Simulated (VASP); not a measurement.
Write the native input for VASP 6.6.1 that does the following.

```
Task                   : single point
Functional             : PBE
Potentials or basis    : VASP PAW PBE potentials, release 64 (In_d, Ga_d, O)
Cutoff                 : 600 eV
k mesh                 : 4 × 4 × 4
Occupations            : gaussian, width 0.15 eV
Spin                   : no spin polarisation
Dipole correction      : no
Further INCAR settings : ALGO = Normal; EDIFF = 1e-06; NBANDS = 41
```

The structure of InGaO lies in POSCAR:

```
InGaO
1.0
   -2.0786357123      2.0786357123      6.5701405305
    2.0786357123     -2.0786357123      6.5701405305
    2.0786357123      2.0786357123     -6.5701405305
In Ga O
2 2 2
Direct
    0.5000000000      0.0000000000      0.5000000000
    0.0000000000      0.5000000000      0.5000000000
    0.1878558993      0.1878558993      0.0000000000
    0.8121441007      0.8121441007      0.0000000000
    0.3264778834      0.3264778834      0.0000000000
    0.6735221166      0.6735221166      0.0000000000
```

The cell was generated, and may not be a known phase.

The input as run:

INCAR

```
  PREC = Accurate
  ENCUT = 600
  EDIFF = 1E-6
  ISMEAR = 0
  SIGMA = 0.15
  LREAL = False
  LASPH = True
  NELM = 120
  ALGO = Normal
  ISIF = 2
  LWAVE = False
  LCHARG = False
  GGA = PE
  NBANDS = 41
  GGA_COMPAT = False
```

KPOINTS

```
regular mesh
0
Gamma
  4 4 4
```

Potentials or basis: VASP PAW PBE potentials, release 64 (In_d, Ga_d, O).

Command:

```console
$ cat potpaw_PBE.64/In_d/POTCAR potpaw_PBE.64/Ga_d/POTCAR potpaw_PBE.64/O/POTCAR > POTCAR
$ mpirun -np 1 vasp_std > vasp.out
```

Results of the run:

- Pressure: 0.4 GPa
- Largest force: 0.114 eV/Å
- Band gap on the k mesh: zero (bands 32 and 33 overlap by 2.00 eV)

Caveat: the k points lie up to 0.40 Å⁻¹ apart, too coarse for converged energies and pressures of a metal; spin-orbit coupling is left out, which moves the levels of the heavy elements.

It took 4.7 min on 1 thread of Intel Xeon 8481C, on a shared host, peak memory 0.5 GiB.
